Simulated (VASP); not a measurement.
# SnSe2 (P-3m1) in VASP: further runs

SnSe2 is run at these levels: PBEsol; tasks: single point, relaxation of cell and atoms.

Program: VASP 6.6.1. These are calculated values, not measurements. Logs are shortened: lines on timing, memory, paths and dates and some standing lists are left out, and cuts for length are marked.

## 1. The cell of the first run

Symmetry: P-3m1, No. 164, trigonal system. Conventional cell: a = 3.457 Å, b = 3.457 Å, c = 5.093 Å, α = 90.00°, β = 90.00°, γ = 120.00°. Sn (site symmetry -3m) has 6 Se at 2.55 Å and 6 Sn at 3.46 Å within 3.5 Å. Within 3.5 Å of Se (site symmetry 3m) lie 3 Sn at 2.55 Å and 9 Se at 2.77 to 3.46 Å.

## 2. Single point, PBEsol

Input file INCAR:

```
SYSTEM = SnSe2
  ALGO = Normal
  EDIFF = 1E-6
  ENCUT = 500
  GGA = PS
  GGA_COMPAT = .False.
  ISIF = 2
  ISMEAR = -1
  LASPH = .True.
  LCHARG = .False.
  LREAL = .False.
  LWAVE = .False.
  NBANDS = 20
  NELM = 120
  PREC = Accurate
  SIGMA = 0.05
```

Input file KPOINTS:

```
k-points
0
Gamma
  6 6 4
  0 0 0
```

Input file POSCAR:

```
SnSe2
1.0
    3.4573728629      0.0000000000      0.0000000000
   -1.7286864314      2.9941727296      0.0000000000
    0.0000000000      0.0000000000      5.0927142580
Sn Se
1 2
Direct
    0.0000000000      0.0000000000      0.0000000000
    0.3333333333      0.6666666667      0.3120096549
    0.6666666667      0.3333333333      0.6879903451
```

Potentials or basis: VASP PAW PBE potentials, release 64 (Sn_d, Se).

Launch:

```console
$ cat potpaw_PBE.64/Sn_d/POTCAR potpaw_PBE.64/Se/POTCAR > POTCAR
$ mpirun -np 1 vasp_std > vasp.out
```

OUTCAR:

```text
SYSTEM = SnSe2
   EDIFF = 1E-6
   ENCUT = 500
   GGA = PS
   ISIF = 2
   ISMEAR = -1
   LASPH = .True.
   LREAL = .False.
   NELM = 120
   PREC = Accurate

 ion  position               nearest neighbor table
   1  0.000  0.000  0.000-   2 2.55   3 2.55   2 2.55   3 2.55   3 2.55   2 2.55
   2  0.333  0.667  0.312-   1 2.55   1 2.55   1 2.55   3 2.77   3 2.77   3 2.77
   3  0.667  0.333  0.688-   1 2.55   1 2.55   1 2.55   2 2.77   2 2.77   2 2.77

  LATTYP: Found a hexagonal cell.
 ALAT       =     3.4573728629
 C/A-ratio  =     1.4730011659

  Lattice vectors:

 A1 = (   3.4573728629,   0.0000000000,   0.0000000000)
 A2 = (  -1.7286864314,   2.9941727296,   0.0000000000)
 A3 = (   0.0000000000,   0.0000000000,   5.0927142580)

Analysis of symmetry for initial positions (statically):
=====================================================================
 Subroutine PRICEL returns:
 Original cell was already a primitive cell.

 Routine SETGRP: Setting up the symmetry group for a
 hexagonal supercell.

 Subroutine GETGRP returns: Found 12 space group operations
 (whereof 12 operations were pure point group operations)
 out of a pool of 24 trial point group operations.

The static configuration has the point symmetry D_3d.

Analysis of symmetry for dynamics (positions and initial velocities):
=====================================================================
 Subroutine PRICEL returns:
 Original cell was already a primitive cell.

 Routine SETGRP: Setting up the symmetry group for a
 hexagonal supercell.

 Subroutine GETGRP returns: Found 12 space group operations
 (whereof 12 operations were pure point group operations)
 out of a pool of 24 trial point group operations.

The dynamic configuration has the point symmetry D_3d.

 Subroutine INISYM returns: Found 12 space group operations
 (whereof 12 operations are pure point group operations),
 and found     1 'primitive' translations

----------------------------------------------------------------------------------------

                                     Primitive cell

  volume of cell :      52.7196

  direct lattice vectors                    reciprocal lattice vectors
     3.457372863  0.000000000  0.000000000     0.289236955  0.166991034  0.000000000
    -1.728686431  2.994172730  0.000000000     0.000000000  0.333982068  0.000000000
     0.000000000  0.000000000  5.092714258     0.000000000  0.000000000  0.196358945

  length of vectors
     3.457372863  3.457372863  5.092714258     0.333982068  0.333982068  0.196358945

  position of ions in fractional coordinates (direct lattice)
     0.000000000  0.000000000  0.000000000
     0.333333333  0.666666667  0.312009655
     0.666666667  0.333333333  0.687990345

  ion indices of the primitive-cell ions
   primitive index   ion index
                 1           1
                 2           2
                 3           3

----------------------------------------------------------------------------------------

 KPOINTS: k-points

Automatic generation of k-mesh.
 Grid dimensions read from file:
 generate k-points for:    6    6    4

 Generating k-lattice:

  Cartesian coordinates                     Fractional coordinates (reciprocal lattice)
     0.048206159  0.027831839  0.000000000     0.166666667 -0.000000000  0.000000000
     0.000000000  0.055663678  0.000000000     0.000000000  0.166666667  0.000000000
     0.000000000  0.000000000  0.049089736     0.000000000  0.000000000  0.250000000

  Length of vectors
     0.055663678  0.055663678  0.049089736

  Shift w.r.t. Gamma in fractional coordinates (k-lattice)
     0.000000000  0.000000000  0.000000000

 Subroutine IBZKPT returns following result:
 ===========================================

 Found     24 irreducible k-points:

 Following reciprocal coordinates:
            Coordinates               Weight
  0.000000  0.000000  0.000000      1.000000
  0.166667  0.000000  0.000000      6.000000
  0.333333  0.000000  0.000000      6.000000
  0.500000  0.000000  0.000000      3.000000
  0.166667  0.166667  0.000000      6.000000
  0.333333  0.166667  0.000000     12.000000
[... 16 lines left out ...]
  0.333333  0.166667  0.500000     12.000000
  0.333333  0.333333  0.500000      2.000000
   k-points           NKPTS =     24   k-points in BZ     NKDIM =     24   number of bands    NBANDS=     20
   number of dos      NEDOS =    301   number of ions     NIONS =      3
   total plane-waves  NPLWV =  31360
   dimension x,y,z NGX =    28 NGY =   28 NGZ =   40
   dimension x,y,z NGXF=    56 NGYF=   56 NGZF=   80
   ions per type =               1   2
   NGX,Y,Z   is equivalent  to a cutoff of  13.46, 13.46, 13.06 a.u.
   NGXF,Y,Z  is equivalent  to a cutoff of  26.93, 26.93, 26.12 a.u.
 SYSTEM =  SnSe2
   PREC   = accura    normal or accurate (medium, high low for compatibility)
   ISTART =      0    job   : 0-new  1-cont  2-samecut
   ICHARG =      2    charge: 1-file 2-atom 10-const
   ISPIN  =      1    spin polarized calculation?
   LNONCOLLINEAR =      F non collinear calculations
   LSORBIT =      F    spin-orbit coupling
   LASPH  =      T    aspherical Exc in radial PAW
   ENCUT  =  500.0 eV  36.75 Ry    6.06 a.u.   6.30  6.30  9.29*2*pi/ulx,y,z
   NELM   =    120;   NELMIN=  2; NELMDL= -5     # of ELM steps
   EDIFF  = 0.1E-05   stopping-criterion for ELM
   LREAL  =      F    real-space projection
   EDIFFG = 0.1E-04   stopping-criterion for IOM
   NSW    =      0    number of steps for IOM
   IBRION =     -1    ionic relax: 0-MD 1-quasi-New 2-CG
   NFREE  =      0    steps in history (QN), initial steepest desc. (CG)
   ISIF   =      2    stress and relaxation
   ISYM   =      2    0-nonsym 1-usesym 2-fastsym
   POTIM  = 0.5000    time-step for ionic-motion
   TEBEG  =    0.0;   TEEND  =   0.0 temperature during run
   PSTRESS=    0.0 pullay stress
   NELECT =      26.0000    total number of electrons
   NUPDOWN=      -1.0000    fix difference up-down
   EMIN   =  10.00;   EMAX   =-10.00  energy-range for DOS
   EFERMI =   0.00;   METHOD = LEGACY
   ISMEAR =    -1;   SIGMA  =   0.05  broadening in eV -4-tet -1-fermi 0-gaus
   EFERMI_NEDOS =   21; number of points for ismear=-14 and -15
   IALGO  =     38    algorithm
   IMIX   =      4    mixing-type and parameters
     AMIX     =   0.40;   BMIX     =  1.00
     AMIX_MAG =   1.60;   BMIX_MAG =  1.00
  volume/ion in A,a.u.               =      17.57       118.59
  Fermi-wavevector in a.u.,A,eV,Ry     =   1.293427  2.444222 22.761902  1.672953
  Thomas-Fermi vector in A             =   2.425073
   LORBIT       =      0    0 simple, 1 ext, 2 COOP (PROOUT), +10 PAW based schemes
   GGA     = PS    functional components
   LHFCALC =     F    Hartree Fock is set to
   AEXX    =    0.0000 exact exchange contribution
   IVDW    =     0    specifies the selected vdW correction
   LEPSILON=     F    determine dielectric tensor
   LRPA    =     F    only Hartree local field effects (RPA)
 non-spin polarized calculation
  energy-cutoff  :      500.00
  volume of cell :       52.72
 maximum number of plane-waves:      1352
 NGX is ok and might be reduce to    28

 number of electron      26.0000007 magnetization

 Free energy of the ion-electron system (eV)
  ---------------------------------------------------
  ext. energy  EPLUGINS =         0.00000000
  ---------------------------------------------------
  free energy    TOTEN  =       -11.01669420 eV

  energy without entropy =      -11.00937109  energy(sigma->0) =      -11.01303264

 E-fermi :   9.8332     XC(G=0): -11.6601

 val. band max:        9.7279525117   @ k =   0.0000   0.0000   0.0000
 cond. band min:       9.8606238126   @ k =   0.3333   0.1667   0.0000
 fundamental gap:      0.1326713009
 Fermi energy:         9.8332116264

 k-point     1 :       0.0000    0.0000    0.0000
  band No.  band energies     occupation
      1     -12.3642      2.00000
      2     -12.3642      2.00000
      3     -12.3055      2.00000
      4     -12.2497      2.00000
      5     -12.2497      2.00000
      6      -7.6361      2.00000
[... 12 lines left out ...]
     19      18.8900      0.00000
     20      18.9778      0.00000

 k-point     2 :       0.1667    0.0000    0.0000
  band No.  band energies     occupation
      1     -12.3981      2.00000
      2     -12.3393      2.00000
      3     -12.2872      2.00000
      4     -12.2673      2.00000
      5     -12.2456      2.00000
      6      -7.2381      2.00000
[... 12 lines left out ...]
     19      16.9000      0.00000
     20      18.1134      0.00000

 k-point     3 :       0.3333    0.0000    0.0000
  band No.  band energies     occupation
      1     -12.4769      2.00000
      2     -12.3149      2.00000
      3     -12.3111      2.00000
      4     -12.2300      2.00000
      5     -12.2113      2.00000
      6      -6.1102      2.00000
[... 12 lines left out ...]
     19      19.2027      0.00000
     20      20.2494      0.00000

 k-point     4 :       0.5000    0.0000    0.0000
  band No.  band energies     occupation
      1     -12.5177      2.00000
      2     -12.3262      2.00000
      3     -12.3137      2.00000
      4     -12.2061      2.00000
      5     -12.1826      2.00000
      6      -4.9728      2.00000
[... 12 lines left out ...]
     19      21.6342      0.00000
     20      22.3716      0.00000

 k-point     5 :       0.1667    0.1667    0.0000
  band No.  band energies     occupation
      1     -12.4387      2.00000
      2     -12.3358      2.00000
      3     -12.2869      2.00000
      4     -12.2646      2.00000
      5     -12.2177      2.00000
      6      -6.4664      2.00000
[... 12 lines left out ...]
     19      15.8581      0.00000
     20      20.5932      0.00000

 k-point     6 :       0.3333    0.1667    0.0000
  band No.  band energies     occupation
      1     -12.4791      2.00000
      2     -12.3460      2.00000
      3     -12.3001      2.00000
      4     -12.2273      2.00000
      5     -12.1972      2.00000
      6      -5.1289      2.00000
[... 12 lines left out ...]
     19      18.5543      0.00000
     20      22.0800      0.00000

 k-point     7 :       0.3333    0.3333    0.0000
  band No.  band energies     occupation
      1     -12.4195      2.00000
      2     -12.4195      2.00000
      3     -12.2499      2.00000
      4     -12.2499      2.00000
      5     -12.2156      2.00000
      6      -3.9702      2.00000
[... 12 lines left out ...]
     19      19.1338      0.00000
     20      19.1338      0.00000
[... 277 lines left out ...]
 k-point    20 :       0.3333    0.0000    0.5000
  band No.  band energies     occupation
      1     -12.4839      2.00000
      2     -12.3161      2.00000
      3     -12.3135      2.00000
      4     -12.2258      2.00000
      5     -12.2114      2.00000
      6      -5.0921      2.00000
[... 12 lines left out ...]
     19      18.6963      0.00000
     20      20.4201      0.00000

 k-point    21 :       0.5000    0.0000    0.5000
  band No.  band energies     occupation
      1     -12.5260      2.00000
      2     -12.3287      2.00000
      3     -12.3153      2.00000
      4     -12.2021      2.00000
      5     -12.1827      2.00000
      6      -4.2354      2.00000
[... 12 lines left out ...]
     19      18.3369      0.00000
     20      20.9528      0.00000

 k-point    22 :       0.1667    0.1667    0.5000
  band No.  band energies     occupation
      1     -12.4449      2.00000
      2     -12.3370      2.00000
      3     -12.2890      2.00000
      4     -12.2623      2.00000
      5     -12.2159      2.00000
      6      -5.4054      2.00000
[... 12 lines left out ...]
     19      16.5885      0.00000
     20      19.0978      0.00000

 k-point    23 :       0.3333    0.1667    0.5000
  band No.  band energies     occupation
      1     -12.4868      2.00000
      2     -12.3486      2.00000
      3     -12.3016      2.00000
      4     -12.2256      2.00000
      5     -12.1951      2.00000
      6      -4.3364      2.00000
[... 12 lines left out ...]
     19      17.1542      0.00000
     20      19.6155      0.00000

 k-point    24 :       0.3333    0.3333    0.5000
  band No.  band energies     occupation
      1     -12.4250      2.00000
      2     -12.4250      2.00000
      3     -12.2502      2.00000
      4     -12.2502      2.00000
      5     -12.2122      2.00000
      6      -3.7803      2.00000
[... 12 lines left out ...]
     19      19.0952      0.00000
     20      19.0952      0.00000

------------------------ aborting loop because EDIFF is reached ----------------------------------------

  FORCE on cell =-STRESS in cart. coord.  units (eV):
  Direction    XX          YY          ZZ          XY          YZ          ZX
  --------------------------------------------------------------------------------------
  -------------------------------------------------------------------------------------
  Total       13.2779798     13.2779798     13.3156328      0.0000000      0.0000000      0.0000000
  in kB      403.5247778    403.5247778    404.6690715      0.0000000      0.0000000      0.0000000
  external PRESSURE =     403.9062090 kB  Pullay stress =       0.0000000 kB

 VOLUME and BASIS-vectors are now :
 -----------------------------------------------------------------------------
  energy-cutoff  :      500.00
  volume of cell :       52.72
      direct lattice vectors                 reciprocal lattice vectors
     3.457372863  0.000000000  0.000000000     0.289236955  0.166991034  0.000000000
    -1.728686431  2.994172730  0.000000000     0.000000000  0.333982068  0.000000000
     0.000000000  0.000000000  5.092714258     0.000000000  0.000000000  0.196358945

 POSITION                                       TOTAL-FORCE (eV/Angst)
 -----------------------------------------------------------------------------------
      0.00000      0.00000      0.00000         0.000000      0.000000      0.000000
     -0.00000      1.99612      1.58898        -0.000000      0.000000      0.033855
      1.72869      0.99806      3.50374         0.000000     -0.000000     -0.033855
 -----------------------------------------------------------------------------------
    total drift:                               -0.000000      0.000000      0.000000

  FREE ENERGIE OF THE ION-ELECTRON SYSTEM (eV)
  ---------------------------------------------------
  free  energy   TOTEN  =       -11.0166941963 eV

  energy  without entropy=      -11.0093710886  energy(sigma->0) =      -11.01303264
```

Run time: 26 s. Hardware: 1 thread of Intel Xeon 8481C, shared host; peak memory 0.19 GiB.

Results:

```
Free energy            : -11.0167 eV
Pressure               : 40.4 GPa
Largest force          : 0.034 eV/Å
Band gap on the k mesh : zero (bands 13 and 14 overlap by 1.81 eV)
```

Forces on the atoms (eV/Å):
```
Sn   0.000  0.000  0.000
Se   0.000  0.000  0.034
Se   0.000  0.000 -0.034
```

Stress tensor (GPa, compression positive):
```
40.35  0.00  0.00
 0.00 40.35  0.00
 0.00  0.00 40.47
```

Caveat: the cell stands under pressure; the PAW data sets were made with another functional, which shifts forces and pressure a little; spin-orbit coupling is left out, which moves the levels of the heavy elements.

(Part 1 of 2 ends here.)

The gap in the log of VASP goes by the Fermi energy; the results here count the filled bands.